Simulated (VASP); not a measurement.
# Fe (P6_3/mmc) in VASP: single point with PBEsol

Aim: the single point of Fe with PBEsol.

Everything below comes from runs of VASP 6.6.1. Logs are shortened: lines on timing, memory, paths and dates and some standing lists are left out, and cuts for length are marked.

## (1) The cell of the first run

It takes space group P6_3/mmc (No. 194, hexagonal). The conventional cell has a = 2.347 Å, b = 2.347 Å, c = 3.797 Å, α = 90.00°, β = 90.00°, γ = 120.00°. Fe (site symmetry -6m2) has 12 Fe at 2.33 to 2.35 Å within 3.1 Å.

This isn't the form of Fe at room conditions, which is bcc.

## (2) Single point, PBEsol

The input, INCAR:

```
  PREC = Accurate
  ENCUT = 600
  EDIFF = 1E-6
  ISMEAR = -1
  SIGMA = 0.1
  LREAL = F
  LASPH = T
  NELM = 120
  ALGO = Normal
  ISIF = 2
  LWAVE = F
  LCHARG = F
  GGA = PS
  NBANDS = 24
  GGA_COMPAT = F
```

The input, KPOINTS:

```
Automatic mesh
0
Gamma
  12 12 12
```

The input, POSCAR:

```
Fe
1.0
    2.3470000000      0.0000000000      0.0000000000
    0.0000000000      4.0651232454      0.0000000000
    1.1735000000      2.0325616227      3.7970000000
Fe
4
Direct
    0.8750000000      0.2083333334      0.2500000000
    0.3750000000      0.7083333334      0.2500000000
    0.1250000000      0.7916666666      0.7500000000
    0.6250000000      0.2916666666      0.7500000000
```

Potentials or basis: VASP PAW PBE potentials, release 64 (Fe).

Launch:

```console
cat potpaw_PBE.64/Fe/POTCAR > POTCAR
mpirun -np 1 vasp_std > vasp.out
```

OUTCAR:

```text
PREC = Accurate
   ENCUT = 600
   EDIFF = 1E-6
   ISMEAR = -1
   LREAL = F
   LASPH = T
   NELM = 120
   ISIF = 2
   GGA = PS

 ion  position               nearest neighbor table
   1  0.875  0.208  0.250-   3 2.33   4 2.33   3 2.33   4 2.33   4 2.33   3 2.33   2 2.35   2 2.35
                             2 2.35   2 2.35
   2  0.375  0.708  0.250-   4 2.33   3 2.33   3 2.33   4 2.33   3 2.33   4 2.33   1 2.35   1 2.35
                             1 2.35   1 2.35
   3  0.125  0.792  0.750-   2 2.33   1 2.33   1 2.33   1 2.33   2 2.33   2 2.33   4 2.35   4 2.35
                             4 2.35   4 2.35
   4  0.625  0.292  0.750-   1 2.33   2 2.33   2 2.33   2 2.33   1 2.33   1 2.33   3 2.35   3 2.35
                             3 2.35   3 2.35

  LATTYP: Found a body centered orthorhombic cell.
 ALAT       =     2.3470000000
 B/A-ratio  =     1.7320508076
 C/A-ratio  =     3.2356199403

  Lattice vectors:

 A1 = (   1.1735000000,   2.0325616227,  -3.7970000000)
 A2 = (  -1.1735000000,  -2.0325616227,  -3.7970000000)
 A3 = (  -1.1735000000,   2.0325616227,   3.7970000000)

Analysis of symmetry for initial positions (statically):
=====================================================================
 Subroutine PRICEL returns following result:

  LATTYP: Found a hexagonal cell.
 ALAT       =     2.3470000000
 C/A-ratio  =     1.6178099702

  Lattice vectors:

 A1 = (  -2.3470000000,   0.0000000000,   0.0000000000)
 A2 = (   1.1735000000,  -2.0325616227,   0.0000000000)
 A3 = (   0.0000000000,   0.0000000000,   3.7970000000)

   2 primitive cells build up your supercell.

 Routine SETGRP: Setting up the symmetry group for a
 body centered orthorhombic supercell.

 Subroutine GETGRP returns: Found  8 space group operations
 (whereof  4 operations were pure point group operations)
 out of a pool of  8 trial point group operations.

The static configuration has the point symmetry C_2h.
 The point group associated with its full space group is D_2h.

Analysis of symmetry for dynamics (positions and initial velocities):
=====================================================================
 Subroutine PRICEL returns following result:

  LATTYP: Found a hexagonal cell.
 ALAT       =     2.3470000000
 C/A-ratio  =     1.6178099702

  Lattice vectors:

 A1 = (  -2.3470000000,   0.0000000000,   0.0000000000)
 A2 = (   1.1735000000,  -2.0325616227,   0.0000000000)
 A3 = (   0.0000000000,   0.0000000000,   3.7970000000)
[... 103 lines left out ...]
   ISTART =      0    job   : 0-new  1-cont  2-samecut
   ICHARG =      2    charge: 1-file 2-atom 10-const
   ISPIN  =      1    spin polarized calculation?
   LNONCOLLINEAR =      F non collinear calculations
   LSORBIT =      F    spin-orbit coupling
   LASPH  =      T    aspherical Exc in radial PAW
   ENCUT  =  600.0 eV  44.10 Ry    6.64 a.u.   4.69  8.12  8.92*2*pi/ulx,y,z
   NELM   =    120;   NELMIN=  2; NELMDL= -5     # of ELM steps
   EDIFF  = 0.1E-05   stopping-criterion for ELM
   LREAL  =      F    real-space projection
   EDIFFG = 0.1E-04   stopping-criterion for IOM
   NSW    =      0    number of steps for IOM
   IBRION =     -1    ionic relax: 0-MD 1-quasi-New 2-CG
   NFREE  =      0    steps in history (QN), initial steepest desc. (CG)
   ISIF   =      2    stress and relaxation
   ISYM   =      2    0-nonsym 1-usesym 2-fastsym
   POTIM  = 0.5000    time-step for ionic-motion
   TEBEG  =    0.0;   TEEND  =   0.0 temperature during run
   PSTRESS=    0.0 pullay stress
   NELECT =      32.0000    total number of electrons
   NUPDOWN=      -1.0000    fix difference up-down
   EMIN   =  10.00;   EMAX   =-10.00  energy-range for DOS
   EFERMI =   0.00;   METHOD = LEGACY
   ISMEAR =    -1;   SIGMA  =   0.10  broadening in eV -4-tet -1-fermi 0-gaus
   EFERMI_NEDOS =   21; number of points for ismear=-14 and -15
   IALGO  =     38    algorithm
   IMIX   =      4    mixing-type and parameters
     AMIX     =   0.40;   BMIX     =  1.00
     AMIX_MAG =   1.60;   BMIX_MAG =  1.00
  volume/ion in A,a.u.               =       9.06        61.12
  Fermi-wavevector in a.u.,A,eV,Ry     =   1.570781  2.968346 33.570383  2.467354
  Thomas-Fermi vector in A             =   2.672463
   LORBIT       =      0    0 simple, 1 ext, 2 COOP (PROOUT), +10 PAW based schemes
   GGA     = PS    functional components
   LHFCALC =     F    Hartree Fock is set to
   AEXX    =    0.0000 exact exchange contribution
   IVDW    =     0    specifies the selected vdW correction
   LEPSILON=     F    determine dielectric tensor
   LRPA    =     F    only Hartree local field effects (RPA)
 non-spin polarized calculation
  energy-cutoff  :      600.00
  volume of cell :       36.23
 maximum number of plane-waves:      1233
   NGX =  9   NGY = 17   NGZ = 17

 number of electron      32.0000005 magnetization

 Free energy of the ion-electron system (eV)
  ---------------------------------------------------
  ext. energy  EPLUGINS =         0.00000000
  ---------------------------------------------------
  free energy    TOTEN  =       -35.53315766 eV

  energy without entropy =      -35.39188523  energy(sigma->0) =      -35.46252144

 E-fermi :   8.1665     XC(G=0): -14.6570

 val. band max:        8.1654385647   @ k =   0.5000   0.0000   0.2500
 cond. band min:       8.1720139310   @ k =   0.3333   0.0000   0.1667
 fundamental gap:      0.0065753664
 Fermi energy:         8.1664933102

 k-point     1 :       0.0000    0.0000    0.0000
  band No.  band energies     occupation
      1      -1.4880      2.00000
      2       2.4504      2.00000
      3       2.5619      2.00000
      4       2.5619      2.00000
      5       4.3536      2.00000
      6       4.3536      2.00000
[... 637 lines left out ...]
     23      13.4635      0.00000
     24      15.6801      0.00000

 [... further k-points ...]
[... 5 lines left out ...]
  --------------------------------------------------------------------------------------
  -------------------------------------------------------------------------------------
  Total        7.8849060      7.9830363      5.0392779      0.0000000      0.0000000      0.0000000
  in kB      348.7222825    353.0622484    222.8699355      0.0000000      0.0000000      0.0000000
  external PRESSURE =     308.2181555 kB  Pullay stress =       0.0000000 kB

 VOLUME and BASIS-vectors are now :
 -----------------------------------------------------------------------------
  energy-cutoff  :      600.00
  volume of cell :       36.23
      direct lattice vectors                 reciprocal lattice vectors
     2.347000000  0.000000000  0.000000000     0.426075841  0.000000000 -0.131682908
     0.000000000  4.065123245  0.000000000     0.000000000  0.245995002 -0.131682908
     1.173500000  2.032561623  3.797000000     0.000000000  0.000000000  0.263365815

 POSITION                                       TOTAL-FORCE (eV/Angst)
 -----------------------------------------------------------------------------------
      2.34700      1.35504      0.94925        -0.000000      0.002588      0.000000
      1.17350      3.38760      0.94925        -0.000000      0.002588      0.000000
      1.17350      4.74264      2.84775         0.000000     -0.002588      0.000000
      2.34700      2.71008      2.84775         0.000000     -0.002588      0.000000
 -----------------------------------------------------------------------------------
    total drift:                                0.000000      0.000000      0.000000

  FREE ENERGIE OF THE ION-ELECTRON SYSTEM (eV)
  ---------------------------------------------------
  free  energy   TOTEN  =       -35.5331576555 eV

  energy  without entropy=      -35.3918852268  energy(sigma->0) =      -35.46252144
```

stdout:

```text
POSCAR found type information on POSCAR Fe
 POSCAR found :  1 types and       4 ions
 scaLAPACK will be used
 -----------------------------------------------------------------------------
|                                                                             |
|                                                                             |
|     You enforced a specific xc type in the INCAR file but a different       |
|     I HOPE YOU KNOW WHAT YOU ARE DOING!                                     |
|                                                                             |
 -----------------------------------------------------------------------------

 LDA part: xc-table for (Slater+PW92), standard interpolation
 POSCAR, INCAR and KPOINTS ok, starting setup
 FFT: planning ... GRIDC
 FFT: planning ... GRID_SOFT
 FFT: planning ... GRID
 WAVECAR not read
 entering main loop
```

It took 5.8 min on 1 thread of Oxide Virtual Turin-like, shared host; peak memory 0.31 GiB.

Results:

| Quantity | Value |
| --- | --- |
| Free energy | -35.5332 eV |
| Pressure | 30.8 GPa |
| Band gap on the k mesh | zero (bands 16 and 17 overlap by 1.95 eV) |

Forces on the atoms (eV/Å):
```
Fe   0.000  0.003  0.000
Fe   0.000  0.003  0.000
Fe   0.000 -0.003  0.000
Fe   0.000 -0.003  0.000
```

Stress tensor (GPa, compression positive):
```
34.87  0.00  0.00
 0.00 35.31  0.00
 0.00  0.00 22.29
```

Caveat: the stress differs along the axes, from 22 to 35 GPa; the PAW data sets were made with another functional, which shifts forces and pressure a little; the run has no spin polarisation.
